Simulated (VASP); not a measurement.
Write the native input for VASP 6.6.1 that does the following.

```
Task                   : electric field gradients
Functional             : PBE
Potentials or basis    : VASP PAW PBE potentials, release 64 (Cs_sv, Pb_d, Br)
Cutoff                 : 520 eV
k mesh                 : 5 × 5 × 5
Occupations            : fermi-dirac, width 0.02 eV
Spin                   : no spin polarisation
Dipole correction      : no
Further INCAR settings : LREAL = Auto; ALGO = Normal; EDIFF = 1e-08; NBANDS = 86
```

The structure of CsPb2Br5 lies in POSCAR:

```
CsPb2Br5
1.0
   -4.2686127600      4.2686127600      7.7929529800
    4.2686127600     -4.2686127600      7.7929529800
    4.2686127600      4.2686127600     -7.7929529800
Cs Pb Br
2 4 10
Direct
    0.7500000000      0.7500000000      0.0000000000
    0.2500000000      0.2500000000      0.0000000000
    0.6674201900      0.8325798100      0.5000000000
    0.3325798100      0.1674201900      0.5000000000
    0.8325798100      0.3325798100      0.1651596200
    0.1674201900      0.6674201900      0.8348403800
    0.5000000000      0.5000000000      0.0000000000
    0.0000000000      0.0000000000      0.0000000000
    0.7198828200      0.5273875800      0.5000000000
    0.2801171800      0.4726124200      0.5000000000
    0.0273875800      0.2198828200      0.5000000000
    0.9726124200      0.7801171800      0.5000000000
    0.5273875800      0.0273875800      0.8075047600
    0.4726124200      0.9726124200      0.1924952400
    0.2198828200      0.7198828200      0.1924952400
    0.7801171800      0.2801171800      0.8075047600
```

One way to write it, as run:

INCAR

```
PREC     = Accurate       # precision mode
ENCUT    = 520            # plane-wave cutoff, eV
EDIFF    = 1E-8           # SCF threshold, eV
ISMEAR   = -1             # smearing method
SIGMA    = 0.02           # smearing width, eV
LREAL    = Auto         
LASPH    = True           # aspherical terms in the spheres
NELM     = 100            # most SCF steps
ALGO     = Normal         # electronic algorithm
ISIF     = 2              # what is computed and relaxed
LWAVE    = False          # write WAVECAR
LCHARG   = False          # write CHGCAR
GGA      = PE             # functional
LEFG     = True         
NBANDS   = 86             # bands
```

KPOINTS

```
Automatic mesh
0
Gamma
  5 5 5
```

Potentials or basis: VASP PAW PBE potentials, release 64 (Cs_sv, Pb_d, Br).

The run is started by

```sh
$ cat potpaw_PBE.64/Cs_sv/POTCAR potpaw_PBE.64/Pb_d/POTCAR potpaw_PBE.64/Br/POTCAR > POTCAR
$ mpirun -np 1 vasp_std > vasp.out
```

It gave:

| Item | Value |
| --- | --- |
| Pressure | 0.7 GPa |
| Largest force | 0.057 eV/Å |
| Band gap on the k mesh | 3.09 eV (least direct gap 3.22 eV) |
| Largest electric field gradient by atom | Cs -3.8; Pb +147.3; Br -176.7, +92.6 (each value once) V/Å² |

Caveat: without QUAD_EFG the Cq values of the log hold for a quadrupole moment of 1 mb, not for the nuclei; spin-orbit coupling is left out, which moves the levels of the heavy elements.

It took 35 min on 1 thread of Intel(R) Xeon(R) Platinum 8488C (Sapphire Rapids), with other jobs on the host, peak memory 1.2 GiB.
